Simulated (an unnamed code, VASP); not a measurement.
InAs in VASP and in the unnamed code

```
CELL_PARAMETERS angstrom
3.41214 0.00000 0.00000
-1.70607 2.95500 0.00000
0.00000 0.00000 5.56770
ATOMIC_POSITIONS crystal
In 0.00000 0.00000 0.00000
As 0.00000 0.00000 0.50000
```

Alike in both runs: task relaxation of cell and atoms; functional PBE; k mesh 6 × 6 × 4; occupations gaussian, width 0.1 eV; no spin polarisation.

```csv
,VASP,unnamed code
version,VASP 6.6.1,unnamed code
potentials or method,"VASP PAW PBE potentials, release 64 (In_d, As), cutoff 500 eV","scalar-relativistic, plane waves, PAW"
valence electrons in the cell,18,28
```

|  | VASP | unnamed code | unnamed code less VASP |
| --- | --- | --- | --- |
| gap on the k mesh at the Fermi level, each at its own relaxed structure (eV) | none | none | - |
| relaxed volume (Å³/atom) | 23.27 | 23.30 | +0.030 |
| relaxed cell length with the largest relative difference (Å) | 3.115 | 3.119 | +0.0040 |

A gap of «none» marks a metal or a gap that the smearing closes. VASP's potentials hold 18 valence electrons a cell and the unnamed code's 28, so a difference there can come from the potentials and not from the codes.

Noted on VASP's run: the volume moved by over 15 %.

Time and hardware:

|  | VASP | unnamed code |
| --- | --- | --- |
| wall time | not given | 7.2 s |
| run on | 1 core | 1 thread |
| processor | Intel Xeon 8259CL | Arm Neoverse V1 |
| launch command | `mpirun -np 1 vasp_std > vasp.out` | `dft run input.yaml --threads 1 --pin off --max-ram 2560MiB --backend cpu --events-out ev --progress --plain --runs-dir out` |

Each time is that of a single run on a shared host, so it is rough. The unnamed code's time covers its whole relaxation, of 5 steps. The unnamed code was a development build.
